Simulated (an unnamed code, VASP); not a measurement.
**MoSe2: VASP beside the unnamed code**

```
Mo Se
1.0
     3.23400    0.00000    0.00000
    -1.61700    2.80073    0.00000
     0.00000    0.00000   32.00000
Mo Se
1 2
Direct
  0.00000 0.00000 0.50000
  0.33333 0.66667 0.55425
  0.66667 0.33333 0.44575
```

Alike in both runs: functional PBE; dispersion D3(BJ); k mesh 15 × 15 × 1; occupations gaussian, width 0.1 eV; no spin polarisation.

The unnamed code relaxed the structure, and its values are those at the end. VASP's run is a single point on that final structure, the one shown.

```csv
,VASP,unnamed code
version,VASP 6.6.1,unnamed code
potentials or method,"VASP PAW PBE potentials, release 64 (Mo_sv, Se)","scalar-relativistic, plane waves, PAW"
plane-wave cutoff (eV),400,420
valence electrons in the cell,26,46
```

|  | VASP | unnamed code | unnamed code less VASP |
| --- | --- | --- | --- |
| gap on the k mesh at the Fermi level (eV) | none | none | - |
| rms of the force components (eV/Å) | 0.017 | 0.000 | -0.0171 |
| work function, face that differs most (eV) | 4.55 | 4.54 | -0.003 |

A gap of «none» marks a metal or a gap that the smearing closes. VASP's potentials hold 26 valence electrons a cell and the unnamed code's 46, so a difference there can come from the potentials and not from the codes.

How long it took:

|  | VASP | unnamed code |
| --- | --- | --- |
| wall time | not given | 28 s |
| run on | 1 core | 1 thread |
| processor | Intel Xeon 8481C | Intel Xeon 6975P-C (Granite Rapids) |
| launch command | `mpirun -np 1 vasp_std > vasp.out` | `dft run input.yaml --threads 1 --pin off --max-ram 3072MiB --backend cpu --events-out ev --progress --plain --runs-dir out` |

Each run was timed once on a host shared with other jobs, which can slow it. The unnamed code's time covers its whole relaxation, of 4 steps. The unnamed code was a development build.
